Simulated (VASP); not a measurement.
Input of a VASP 6.6.1 run:

INCAR

```
ALGO     = Normal         # electronic algorithm
EDIFF    = 1E-8           # SCF threshold, eV
ENCUT    = 600            # plane-wave cutoff, eV
GGA      = PS             # functional
IBRION   = 6              # ionic algorithm
ISIF     = 3              # what is computed and relaxed
ISMEAR   = 0              # smearing method
LASPH    = True           # aspherical terms in the spheres
LCHARG   = False          # write CHGCAR
LREAL    = False          # projectors in reciprocal space
LWAVE    = False          # write WAVECAR
NELM     = 60             # most SCF steps
NFREE    = 2            
NSW      = 1              # ionic steps
POTIM    = 0.015          # step
PREC     = Accurate       # precision mode
SIGMA    = 0.01           # smearing width, eV
```

File KPOINTS:

```
k-points
0
Gamma
  6 6 6
```

POSCAR

```
SrCl2
1.0
    0.0000000000      3.4007299197      3.4007299197
    3.4007299197      0.0000000000      3.4007299197
    3.4007299197      3.4007299197      0.0000000000
Sr Cl
1 2
Direct
    0.0000000000      0.0000000000      0.0000000000
    0.2500000000      0.2500000000      0.2500000000
    0.7500000000      0.7500000000      0.7500000000
```

Potentials or basis: VASP PAW PBE potentials, release 64 (Sr_sv, Cl).

Run with:

```console
$ cat potpaw_PBE.64/Sr_sv/POTCAR potpaw_PBE.64/Cl/POTCAR > POTCAR
$ mpirun -np 1 vasp_std > vasp.out
```

Predict the elastic constants C11, C12, C44.

85, 29, 11 GPa.

What does it give for the Voigt bulk modulus?

48 GPa.

Predict the highest phonon frequency at Γ, LO-TO splitting left out.

196 cm⁻¹.

Elastic tensor in Voigt notation (GPa, in the Cartesian axes of the cell as first typed):
```
85 29 29  0  0  0
29 85 29  0  0  0
29 29 85  0  0  0
 0  0  0 11  0  0
 0  0  0  0 11  0
 0  0  0  0  0 11
```

On the elastic constants: the cell is under a pressure of 2.2 GPa, the mean of the first three numbers on OUTCAR's first "in kB" line. VASP's IBRION = 6 tables leave the pressure out of the nine constants of the upper-left block (C11, C12, …, C33). This is a convention, and it matters only for a stressed cell: the moduli and the test of stability need the slopes of stress against strain, which include it. So 2.2 GPa was added to those nine, and the others, such as C44, are unchanged. That makes C11 85 GPa in place of 83, and the Voigt bulk modulus 48 GPa in place of 46.

Caveat: the cell is under stress, which shifts elastic constants; the PAW data sets were made with another functional, which shifts forces and pressure a little.

Time and hardware: the PBEsol elastic-constant run behind this (3 atoms in its input) took 11 min on one MPI rank of Intel Xeon Platinum 8488C (Sapphire Rapids). The host was shared with other jobs.
